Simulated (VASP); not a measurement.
# FeSi (P2_13) in VASP: relaxation of the atoms with PBE

Aim: the relaxation of the atoms of FeSi with PBE.

All numbers are computed with VASP 6.6.1; they aren't measurements. Logs are shortened: lines on timing, memory, paths and dates and some standing lists are left out, and cuts for length are marked.

### 1 The cell of the first run

The structure is cubic, space group P2_13 (No. 198). The conventional cell has a = 4.535 Å, b = 4.535 Å, c = 4.535 Å, α = 90.00°, β = 90.00°, γ = 90.00°. Within 3.1 Å of Fe (site symmetry 3) lie 7 Si at 2.31 to 2.56 Å and 6 Fe at 2.78 Å. Si (site symmetry 3) has 7 Fe at 2.31 to 2.56 Å and 6 Si at 2.81 Å within 3.1 Å.

### 2 Relaxation of the atoms, PBE (11.66 Å³/atom)

The input, INCAR:

```
SYSTEM = FeSi
  PREC = Accurate
  ENCUT = 520
  EDIFF = 1E-7
  ISMEAR = 0
  SIGMA = 0.01
  LREAL = .False.
  LASPH = .True.
  NELM = 100
  ALGO = Normal
  ISIF = 2
  LWAVE = .False.
  LCHARG = .False.
  GGA = PE
  IBRION = 2
  NSW = 50
  EDIFFG = -0.01
```

The input, KPOINTS:

```
regular mesh
0
Gamma
  8 8 8
  0 0 0
```

The input, POSCAR:

```
FeSi
1.0
    4.5352727362      0.0000000000      0.0000000000
    0.0000000000      4.5352727362      0.0000000000
    0.0000000000      0.0000000000      4.5352727362
Fe Si
4 4
Direct
    0.1345045920      0.1345045920      0.1345045920
    0.3654954080      0.8654954080      0.6345045920
    0.6345045920      0.3654954080      0.8654954080
    0.8654954080      0.6345045920      0.3654954080
    0.8400460645      0.8400460645      0.8400460645
    0.6599539355      0.1599539355      0.3400460645
    0.3400460645      0.6599539355      0.1599539355
    0.1599539355      0.3400460645      0.6599539355
```

Potentials or basis: VASP PAW PBE potentials, release 64 (Fe, Si).

On the command line:

```
$ cat potpaw_PBE.64/Fe/POTCAR potpaw_PBE.64/Si/POTCAR > POTCAR
$ mpirun -np 1 vasp_std > vasp.out
```

OUTCAR:

```text
SYSTEM = FeSi
   PREC = Accurate
   ENCUT = 520
   EDIFF = 1E-7
   ISMEAR = 0
   LREAL = .False.
   LASPH = .True.
   NELM = 100
   ISIF = 2
   GGA = PE
   IBRION = 2
   NSW = 50
   EDIFFG = -0.01

 ion  position               nearest neighbor table
   1  0.135  0.135  0.135-   5 2.31   6 2.35   7 2.35   8 2.35   7 2.56   8 2.56   6 2.56   3 2.78
                             4 2.78   2 2.78   2 2.78   4 2.78   3 2.78
   2  0.365  0.865  0.635-   6 2.31   5 2.35   7 2.35   8 2.35   7 2.56   8 2.56   5 2.56   1 2.78
                             1 2.78   3 2.78   3 2.78   4 2.78   4 2.78
   3  0.635  0.365  0.865-   7 2.31   6 2.35   5 2.35   8 2.35   8 2.56   6 2.56   5 2.56   1 2.78
                             4 2.78   2 2.78   2 2.78   4 2.78   1 2.78
   4  0.865  0.635  0.365-   8 2.31   6 2.35   7 2.35   5 2.35   6 2.56   5 2.56   7 2.56   1 2.78
                             3 2.78   2 2.78   1 2.78   2 2.78   3 2.78
   5  0.840  0.840  0.840-   1 2.31   2 2.35   3 2.35   4 2.35   3 2.56   4 2.56   2 2.56   6 2.81
                             7 2.81   8 2.81   6 2.81   8 2.81   7 2.81
   6  0.660  0.160  0.340-   2 2.31   1 2.35   3 2.35   4 2.35   3 2.56   4 2.56   1 2.56   8 2.81
                             5 2.81   5 2.81   7 2.81   7 2.81   8 2.81
   7  0.340  0.660  0.160-   3 2.31   2 2.35   1 2.35   4 2.35   4 2.56   2 2.56   1 2.56   8 2.81
                             5 2.81   8 2.81   6 2.81   6 2.81   5 2.81
   8  0.160  0.340  0.660-   4 2.31   2 2.35   3 2.35   1 2.35   2 2.56   1 2.56   3 2.56   7 2.81
                             5 2.81   7 2.81   5 2.81   6 2.81   6 2.81

  LATTYP: Found a simple cubic cell.
 ALAT       =     4.5352727362

  Lattice vectors:

 A1 = (   4.5352727362,   0.0000000000,   0.0000000000)
 A2 = (   0.0000000000,   4.5352727362,   0.0000000000)
 A3 = (   0.0000000000,   0.0000000000,   4.5352727362)

Analysis of symmetry for initial positions (statically):
=====================================================================
 Subroutine PRICEL returns:
 Original cell was already a primitive cell.

 Routine SETGRP: Setting up the symmetry group for a
 simple cubic supercell.

 Subroutine GETGRP returns: Found 12 space group operations
 (whereof  3 operations were pure point group operations)
 out of a pool of 48 trial point group operations.

The static configuration has the point symmetry C_3 .
 The point group associated with its full space group is T   .

Analysis of symmetry for dynamics (positions and initial velocities):
=====================================================================
 Subroutine PRICEL returns:
 Original cell was already a primitive cell.

 Routine SETGRP: Setting up the symmetry group for a
 simple cubic supercell.

 Subroutine GETGRP returns: Found 12 space group operations
 (whereof  3 operations were pure point group operations)
 out of a pool of 48 trial point group operations.

The dynamic configuration has the point symmetry C_3 .
 The point group associated with its full space group is T   .

 Subroutine INISYM returns: Found 12 space group operations
 (whereof  3 operations are pure point group operations),
 and found     1 'primitive' translations

----------------------------------------------------------------------------------------

                                     Primitive cell

  volume of cell :      93.2847

  direct lattice vectors                    reciprocal lattice vectors
     4.535272736  0.000000000  0.000000000     0.220493906  0.000000000  0.000000000
     0.000000000  4.535272736  0.000000000     0.000000000  0.220493906  0.000000000
     0.000000000  0.000000000  4.535272736     0.000000000  0.000000000  0.220493906

  length of vectors
     4.535272736  4.535272736  4.535272736     0.220493906  0.220493906  0.220493906

  position of ions in fractional coordinates (direct lattice)
     0.134504592  0.134504592  0.134504592
     0.365495408  0.865495408  0.634504592
     0.634504592  0.365495408  0.865495408
     0.865495408  0.634504592  0.365495408
     0.840046065  0.840046065  0.840046065
     0.659953935  0.159953935  0.340046065
     0.340046065  0.659953935  0.159953935
     0.159953935  0.340046065  0.659953935

  ion indices of the primitive-cell ions
   primitive index   ion index
                 1           1
                 2           2
                 3           3
                 4           4
                 5           5
                 6           6
                 7           7
                 8           8

----------------------------------------------------------------------------------------

 KPOINTS: regular mesh

Automatic generation of k-mesh.
 Grid dimensions read from file:
 generate k-points for:    8    8    8

 Generating k-lattice:

  Cartesian coordinates                     Fractional coordinates (reciprocal lattice)
     0.027561738  0.000000000  0.000000000     0.125000000  0.000000000  0.000000000
     0.000000000  0.027561738  0.000000000     0.000000000  0.125000000  0.000000000
     0.000000000  0.000000000  0.027561738     0.000000000  0.000000000  0.125000000

  Length of vectors
     0.027561738  0.027561738  0.027561738

  Shift w.r.t. Gamma in fractional coordinates (k-lattice)
     0.000000000  0.000000000  0.000000000

 Subroutine IBZKPT returns following result:
 ===========================================

 Found     45 irreducible k-points:

 Following reciprocal coordinates:
            Coordinates               Weight
  0.000000  0.000000  0.000000      1.000000
  0.125000  0.000000  0.000000      6.000000
  0.250000  0.000000  0.000000      6.000000
  0.375000  0.000000  0.000000      6.000000
  0.500000  0.000000  0.000000      3.000000
  0.125000  0.125000  0.000000     12.000000
[... 16 lines left out ...]
  0.250000  0.125000  0.125000     24.000000
  0.375000  0.125000  0.125000     24.000000
 [... further k-points ...]
   k-points           NKPTS =     45   k-points in BZ     NKDIM =     45   number of bands    NBANDS=     29
   number of dos      NEDOS =    301   number of ions     NIONS =      8
   total plane-waves  NPLWV =  46656
   dimension x,y,z NGX =    36 NGY =   36 NGZ =   36
   dimension x,y,z NGXF=    72 NGYF=   72 NGZF=   72
   ions per type =               4   4
   NGX,Y,Z   is equivalent  to a cutoff of  13.20, 13.20, 13.20 a.u.
   NGXF,Y,Z  is equivalent  to a cutoff of  26.39, 26.39, 26.39 a.u.
 SYSTEM =  FeSi
   PREC   = accura    normal or accurate (medium, high low for compatibility)
   ISTART =      0    job   : 0-new  1-cont  2-samecut
   ICHARG =      2    charge: 1-file 2-atom 10-const
   ISPIN  =      1    spin polarized calculation?
   LNONCOLLINEAR =      F non collinear calculations
   LSORBIT =      F    spin-orbit coupling
   LASPH  =      T    aspherical Exc in radial PAW
   ENCUT  =  520.0 eV  38.22 Ry    6.18 a.u.   8.43  8.43  8.43*2*pi/ulx,y,z
   NELM   =    100;   NELMIN=  2; NELMDL= -5     # of ELM steps
   EDIFF  = 0.1E-06   stopping-criterion for ELM
   LREAL  =      F    real-space projection
   EDIFFG = -.1E-01   stopping-criterion for IOM
   NSW    =     50    number of steps for IOM
   IBRION =      2    ionic relax: 0-MD 1-quasi-New 2-CG
   NFREE  =      1    steps in history (QN), initial steepest desc. (CG)
   ISIF   =      2    stress and relaxation
   ISYM   =      2    0-nonsym 1-usesym 2-fastsym
   POTIM  = 0.5000    time-step for ionic-motion
   TEBEG  =    0.0;   TEEND  =   0.0 temperature during run
   PSTRESS=    0.0 pullay stress
   NELECT =      48.0000    total number of electrons
   NUPDOWN=      -1.0000    fix difference up-down
   EMIN   =  10.00;   EMAX   =-10.00  energy-range for DOS
   EFERMI =   0.00;   METHOD = LEGACY
   ISMEAR =     0;   SIGMA  =   0.01  broadening in eV -4-tet -1-fermi 0-gaus
   EFERMI_NEDOS =   21; number of points for ismear=-14 and -15
   IALGO  =     38    algorithm
   IMIX   =      4    mixing-type and parameters
     AMIX     =   0.40;   BMIX     =  1.00
     AMIX_MAG =   1.60;   BMIX_MAG =  1.00
  volume/ion in A,a.u.               =      11.66        78.69
  Fermi-wavevector in a.u.,A,eV,Ry     =   1.311853  2.479043 23.415059  1.720958
  Thomas-Fermi vector in A             =   2.442286
   LORBIT       =      0    0 simple, 1 ext, 2 COOP (PROOUT), +10 PAW based schemes
   GGA     = PE    functional components
   LHFCALC =     F    Hartree Fock is set to
   AEXX    =    0.0000 exact exchange contribution
   IVDW    =     0    specifies the selected vdW correction
   LEPSILON=     F    determine dielectric tensor
   LRPA    =     F    only Hartree local field effects (RPA)
 conjugate gradient relaxation of ions
 non-spin polarized calculation
 Gauss-broadening in eV      SIGMA  =   0.01
  energy-cutoff  :      520.00
  volume of cell :       93.28
 maximum number of plane-waves:      2535
 NGX is ok and might be reduce to    36

--------------------------------------- Ionic step        1  -------------------------------------------

 number of electron      47.9999989 magnetization

 Free energy of the ion-electron system (eV)
  ---------------------------------------------------
  ext. energy  EPLUGINS =         0.00000000
  ---------------------------------------------------
  free energy    TOTEN  =       -58.58933778 eV

  energy without entropy =      -58.58933778  energy(sigma->0) =      -58.58933778

------------------------ aborting loop because EDIFF is reached ----------------------------------------

  FORCE on cell =-STRESS in cart. coord.  units (eV):
  Direction    XX          YY          ZZ          XY          YZ          ZX
  --------------------------------------------------------------------------------------
  -------------------------------------------------------------------------------------
  Total       -6.5972352     -6.5972352     -6.5972352     -0.0000000     -0.0000000      0.0000000
  in kB     -113.3084565   -113.3084565   -113.3084565     -0.0000000     -0.0000000      0.0000000
  external PRESSURE =    -113.3084565 kB  Pullay stress =       0.0000000 kB
[... 69 lines left out ...]
  energy  without entropy=      -58.5908246333  energy(sigma->0) =      -58.59082463

--------------------------------------- Ionic step        3  -------------------------------------------

 number of electron      47.9999984 magnetization

 Free energy of the ion-electron system (eV)
  ---------------------------------------------------
  ext. energy  EPLUGINS =         0.00000000
  ---------------------------------------------------
  free energy    TOTEN  =       -58.59148601 eV

  energy without entropy =      -58.59148601  energy(sigma->0) =      -58.59148601

 E-fermi :   9.0642     XC(G=0): -12.5093

 val. band max:        8.9742901780   @ k =  -0.1250   0.2500   0.0000
 cond. band min:       9.1377626267   @ k =   0.2500   0.2500   0.0000
 fundamental gap:      0.1634724486
 Fermi energy:         9.0642256193

 k-point     1 :       0.0000    0.0000    0.0000
  band No.  band energies     occupation
      1      -3.7945      2.00000
      2       1.3589      2.00000
      3       1.3589      2.00000
      4       1.3589      2.00000
      5       4.1731      2.00000
      6       4.1731      2.00000
[... 757 lines left out ...]
     28      10.9187      0.00000
     29      11.2101      0.00000

 [... further k-points ...]

------------------------ aborting loop because EDIFF is reached ----------------------------------------

  FORCE on cell =-STRESS in cart. coord.  units (eV):
  Direction    XX          YY          ZZ          XY          YZ          ZX
  --------------------------------------------------------------------------------------
  -------------------------------------------------------------------------------------
  Total       -6.4045568     -6.4045568     -6.4045568     -0.0000000     -0.0000000      0.0000000
  in kB     -109.9991763   -109.9991763   -109.9991763     -0.0000000     -0.0000000      0.0000000
  external PRESSURE =    -109.9991763 kB  Pullay stress =       0.0000000 kB
[... 23 lines left out ...]
  FREE ENERGIE OF THE ION-ELECTRON SYSTEM (eV)
  ---------------------------------------------------
  free  energy   TOTEN  =       -58.5914860095 eV

  energy  without entropy=      -58.5914860095  energy(sigma->0) =      -58.59148601

 reached required accuracy - stopping structural energy minimisation
```

It took 7.2 min on 1 thread of Intel Xeon 8481C, shared host; peak memory 0.27 GiB.

What came out:

```
Free energy                  : -58.5915 eV
Energy gained by relaxing    : 0.3 meV/atom
Ionic steps                  : 3
Pressure after relaxing      : -11.0 GPa
Largest force after relaxing : 0.009 eV/Å
Band gap on the k mesh       : 0.16 eV (least direct gap 0.17 eV)
```

Forces in eV/Å, atoms in the order of the input:
```
Fe  -0.005 -0.005 -0.005
Fe   0.005  0.005 -0.005
Fe  -0.005  0.005  0.005
Fe   0.005 -0.005  0.005
Si   0.004  0.004  0.004
Si  -0.004 -0.004  0.004
Si   0.004 -0.004 -0.004
Si  -0.004  0.004 -0.004
```

Step by step:
| step | energy change (eV) | largest force (eV/Å) | pressure (GPa) |
| --- | --- | --- | --- |
| 1 | 0.0000 | 0.0856 | -11.33 |
| 2 | -0.0015 | 0.0499 | -11.17 |
| 3 | -0.0021 | 0.0089 | -11.00 |

Final structure:
```
CELL_PARAMETERS angstrom
4.53527 0.00000 0.00000
0.00000 4.53527 0.00000
0.00000 0.00000 4.53527
ATOMIC_POSITIONS crystal
Fe 0.13338 0.13338 0.13338
Fe 0.36662 0.86662 0.63338
Fe 0.63338 0.36662 0.86662
Fe 0.86662 0.63338 0.36662
Si 0.83938 0.83938 0.83938
Si 0.66062 0.16062 0.33938
Si 0.33938 0.66062 0.16062
Si 0.16062 0.33938 0.66062
```

A k mesh can miss the band edges. Spin polarisation is off, so any magnetic state and its effect on volume and gap are missing.
